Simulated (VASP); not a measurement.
# Au (Im-3m) in VASP: further runs

The runs below take Au through single point, with PBEsol.

All numbers are computed with VASP 6.6.1; they aren't measurements. Logs are shortened: lines on timing, memory, paths and dates and some standing lists are left out, and cuts for length are marked.

## 1. The cell of the first run

Symmetry: Im-3m, No. 229, cubic system. Conventional cell: a = 3.315 Å, b = 3.315 Å, c = 3.315 Å, α = 90.00°, β = 90.00°, γ = 90.00°. Within 3.8 Å of Au (site symmetry m-3m) lie 14 Au at 2.87 to 3.31 Å.

This isn't the form of Au at room conditions, which is fcc.

## 2. Single point, PBEsol

File INCAR:

```
  ALGO = Normal
  EDIFF = 1E-6
  ENCUT = 500
  GGA = PS
  GGA_COMPAT = False
  ISIF = 2
  ISMEAR = 1
  LASPH = True
  LCHARG = False
  LREAL = False
  LWAVE = False
  NBANDS = 12
  NELM = 120
  PREC = Accurate
  SIGMA = 0.1
```

File KPOINTS:

```
k-points
0
Gamma
  14 14 14
```

File POSCAR:

```
Au
1.0
    2.8704740000      0.0000000000      0.0000000000
   -0.9568246367      2.7063088514      0.0000000000
   -0.9568246367     -1.3531543621      2.3437322525
Au
1
Direct
    0.0000000000      0.0000000000      0.0000000000
```

Potentials or basis: VASP PAW PBE potentials, release 64 (Au).

Started as:

```
cat potpaw_PBE.64/Au/POTCAR > POTCAR
mpirun -np 1 vasp_std > vasp.out
```

OUTCAR:

```text
EDIFF = 1E-6
   ENCUT = 500
   GGA = PS
   ISIF = 2
   ISMEAR = 1
   LASPH = True
   LREAL = False
   NELM = 120
   PREC = Accurate

 ion  position               nearest neighbor table
   1  0.000  0.000  0.000-

  LATTYP: Found a body centered cubic cell.
 ALAT       =     3.3145378732

  Lattice vectors:

 A1 = (   2.8704740000,   0.0000000000,   0.0000000000)
 A2 = (  -0.9568246367,   2.7063088514,   0.0000000000)
 A3 = (  -0.9568246367,  -1.3531543621,   2.3437322525)

Analysis of symmetry for initial positions (statically):
=====================================================================
 Subroutine PRICEL returns:
 Original cell was already a primitive cell.

 Routine SETGRP: Setting up the symmetry group for a
 body centered cubic supercell.

 Subroutine GETGRP returns: Found 48 space group operations
 (whereof 48 operations were pure point group operations)
 out of a pool of 48 trial point group operations.

The static configuration has the point symmetry O_h .

Analysis of symmetry for dynamics (positions and initial velocities):
=====================================================================
 Subroutine PRICEL returns:
 Original cell was already a primitive cell.

 Routine SETGRP: Setting up the symmetry group for a
 body centered cubic supercell.

 Subroutine GETGRP returns: Found 48 space group operations
 (whereof 48 operations were pure point group operations)
 out of a pool of 48 trial point group operations.

The dynamic configuration has the point symmetry O_h .

 Subroutine INISYM returns: Found 48 space group operations
 (whereof 48 operations are pure point group operations),
 and found     1 'primitive' translations

----------------------------------------------------------------------------------------

                                     Primitive cell

  volume of cell :      18.2070

  direct lattice vectors                    reciprocal lattice vectors
     2.870474000  0.000000000  0.000000000     0.348374519  0.123168988  0.213334939
    -0.956824637  2.706308851  0.000000000     0.000000000  0.369506976  0.213334939
    -0.956824637 -1.353154362  2.343732253     0.000000000  0.000000000  0.426669898

  length of vectors
     2.870474000  2.870474000  2.870474000     0.426669898  0.426669898  0.426669898

  position of ions in fractional coordinates (direct lattice)
     0.000000000  0.000000000  0.000000000

  ion indices of the primitive-cell ions
   primitive index   ion index
                 1           1

[... 81 lines left out ...]
   PSTRESS=    0.0 pullay stress
   NELECT =      11.0000    total number of electrons
   NUPDOWN=      -1.0000    fix difference up-down
   EMIN   =  10.00;   EMAX   =-10.00  energy-range for DOS
   EFERMI =   0.00;   METHOD = LEGACY
   ISMEAR =     1;   SIGMA  =   0.10  broadening in eV -4-tet -1-fermi 0-gaus
   EFERMI_NEDOS =   21; number of points for ismear=-14 and -15
   IALGO  =     38    algorithm
   IMIX   =      4    mixing-type and parameters
     AMIX     =   0.40;   BMIX     =  1.00
     AMIX_MAG =   1.60;   BMIX_MAG =  1.00
  volume/ion in A,a.u.               =      18.21       122.87
  Fermi-wavevector in a.u.,A,eV,Ry     =   1.383968  2.615320 26.060158  1.915368
  Thomas-Fermi vector in A             =   2.508516
   LORBIT       =      0    0 simple, 1 ext, 2 COOP (PROOUT), +10 PAW based schemes
   GGA     = PS    functional components
   LHFCALC =     F    Hartree Fock is set to
   AEXX    =    0.0000 exact exchange contribution
   IVDW    =     0    specifies the selected vdW correction
   LEPSILON=     F    determine dielectric tensor
   LRPA    =     F    only Hartree local field effects (RPA)
 non-spin polarized calculation
 Methfessel and Paxton  Order N= 1 SIGMA  =   0.10
  energy-cutoff  :      500.00
  volume of cell :       18.21
 maximum number of plane-waves:       476
 NGX is ok and might be reduce to    24

 number of electron      10.9999998 magnetization

 Free energy of the ion-electron system (eV)
  ---------------------------------------------------
  ext. energy  EPLUGINS =         0.00000000
  ---------------------------------------------------
  free energy    TOTEN  =        -3.86181260 eV

  energy without entropy =       -3.86225640  energy(sigma->0) =       -3.86196053

 E-fermi :   8.2703     XC(G=0): -12.5004

 val. band max:        8.2013666705   @ k =  -0.4286   0.4286   0.1429
 cond. band min:       8.2913448412   @ k =   0.3571   0.0714   0.0714
 fundamental gap:      0.0899781706
 Fermi energy:         8.2702576790

 k-point     1 :       0.0000    0.0000    0.0000
  band No.  band energies     occupation
      1      -1.0154      2.00000
      2       3.6945      2.00000
      3       3.6945      2.00000
      4       3.6945      2.00000
      5       5.4501      2.00000
      6       5.4501      2.00000
      7      24.6866      0.00000
      8      24.6866      0.00000
      9      24.6866      0.00000
     10      31.3304      0.00000
     11      31.3304      0.00000
     12      31.3304      0.00000
[... 331 lines left out ...]
 k-point    24 :       0.3571    0.2857    0.0000
  band No.  band energies     occupation
      1       2.4193      2.00000
      2       3.3394      2.00000
      3       3.8420      2.00000
      4       5.4857      2.00000
      5       5.7205      2.00000
      6      11.2621      0.00000
      7      12.4504      0.00000
      8      14.6646      0.00000
      9      22.0861      0.00000
     10      28.4730      0.00000
     11      29.1324      0.00000
     12      34.7765      0.00000

 [... further k-points ...]

------------------------ aborting loop because EDIFF is reached ----------------------------------------

  FORCE on cell =-STRESS in cart. coord.  units (eV):
  Direction    XX          YY          ZZ          XY          YZ          ZX
  --------------------------------------------------------------------------------------
  -------------------------------------------------------------------------------------
  Total       -1.1316232     -1.1316232     -1.1316233     -0.0000000     -0.0000000     -0.0000000
  in kB      -99.5803074    -99.5803082    -99.5803113     -0.0000011     -0.0000027     -0.0000019
  external PRESSURE =     -99.5803090 kB  Pullay stress =       0.0000000 kB

 VOLUME and BASIS-vectors are now :
 -----------------------------------------------------------------------------
  energy-cutoff  :      500.00
  volume of cell :       18.21
      direct lattice vectors                 reciprocal lattice vectors
     2.870474000  0.000000000  0.000000000     0.348374519  0.123168988  0.213334939
    -0.956824637  2.706308851  0.000000000     0.000000000  0.369506976  0.213334939
    -0.956824637 -1.353154362  2.343732253     0.000000000  0.000000000  0.426669898

 POSITION                                       TOTAL-FORCE (eV/Angst)
 -----------------------------------------------------------------------------------
      0.00000      0.00000      0.00000         0.000000     -0.000000      0.000000
 -----------------------------------------------------------------------------------
    total drift:                                0.000000      0.000000      0.000000

  FREE ENERGIE OF THE ION-ELECTRON SYSTEM (eV)
  ---------------------------------------------------
  free  energy   TOTEN  =        -3.8618125999 eV

  energy  without entropy=       -3.8622563988  energy(sigma->0) =       -3.86196053
```

OSZICAR:

```text
N       E                     dE             d eps       ncg     rms          rms(c)
DAV:   1     0.469727956665E+02    0.46973E+02   -0.54207E+03  2608   0.785E+02
DAV:   2    -0.356666314191E+01   -0.50539E+02   -0.47390E+02  2964   0.181E+02
DAV:   3    -0.421486017177E+01   -0.64820E+00   -0.64784E+00  2976   0.198E+01
DAV:   4    -0.421709902607E+01   -0.22389E-02   -0.22388E-02  2848   0.133E+00
DAV:   5    -0.421711612072E+01   -0.17095E-04   -0.17094E-04  2960   0.112E-01    0.758E+00
DAV:   6    -0.388300542715E+01    0.33411E+00   -0.10068E+00  2684   0.777E+00    0.488E+00
DAV:   7    -0.386461122209E+01    0.18394E-01   -0.56019E-02  2860   0.183E+00    0.264E+00
DAV:   8    -0.386182537706E+01    0.27858E-02   -0.97292E-04  2780   0.269E-01    0.269E-01
DAV:   9    -0.386180917429E+01    0.16203E-04   -0.12109E-05  2720   0.253E-02    0.111E-02
DAV:  10    -0.386181264377E+01   -0.34695E-05   -0.14193E-06  2848   0.105E-02    0.354E-03
DAV:  11    -0.386181259991E+01    0.43862E-07   -0.68853E-08  1380   0.205E-03
   1 F= -.38618126E+01 E0= -.38619605E+01  d E =0.443799E-03
```

Wall time 14 s (1 thread of Intel Xeon (Emerald Rapids), shared host); peak memory 0.15 GiB.

What came out:

- Free energy: -3.8618 eV
- Pressure: -10.0 GPa
- Band gap on the k mesh: zero (an odd number of electrons rules out a gap without spin polarisation)

Caveat: the cell stands under tension; the PAW data sets were made with another functional, which shifts forces and pressure a little; spin-orbit coupling is left out, which moves the levels of the heavy elements.

## 3. Single point, PBEsol

File INCAR:

```
SYSTEM = Au
  PREC = Accurate
  ENCUT = 500
  EDIFF = 1E-6
  ISMEAR = 1
  SIGMA = 0.1
  LREAL = .False.
  LASPH = .True.
  NELM = 120
  ALGO = Normal
  ISIF = 2
  LWAVE = .False.
  LCHARG = .False.
  GGA = PS
  NBANDS = 12
  GGA_COMPAT = .False.
```

File KPOINTS:

```
regular mesh
0
Gamma
  14 14 14
  0 0 0
```

POSCAR is that of step 2.

Potentials or basis: VASP PAW PBE potentials, release 64 (Au).

Started as:

```
cat potpaw_PBE.64/Au/POTCAR > POTCAR
mpirun -np 1 vasp_std > vasp.out
```

Run time: 17 s. Hardware: 1 thread of Intel Xeon 8481C, shared host; peak memory 0.15 GiB.

Results (log left out):

* Free energy: -3.8618 eV
* Pressure: -10.0 GPa
* Band gap on the k mesh: zero (an odd number of electrons rules out a gap without spin polarisation)

Levels at points of the mesh, in eV from the Fermi level:
| k point | band 1 | band 2 | band 3 | band 4 | band 5 | band 6 | band 7 | band 8 | band 9 | band 10 |
| --- | --- | --- | --- | --- | --- | --- | --- | --- | --- | --- |
| (0.00, 0.00, 0.00) | -9.29 | -4.58 | -4.58 | -4.58 | -2.82 | -2.82 | 16.42 | 16.42 | 16.42 | 23.06 |
| (0.50, 0.00, 0.00) | -6.74 | -5.56 | -2.96 | -2.65 | -1.45 | -0.47 | 3.12 | 12.24 | 13.36 | 20.79 |
| (0.50, 0.50, 0.50) | -6.32 | -6.32 | -1.79 | -1.79 | -1.79 | 6.13 | 6.13 | 6.13 | 8.86 | 15.23 |

Caveat: the cell stands under tension; the PAW data sets were made with another functional, which shifts forces and pressure a little; spin-orbit coupling is left out, which moves the levels of the heavy elements.

The gap in the log of VASP goes by the Fermi energy; the results here count the filled bands.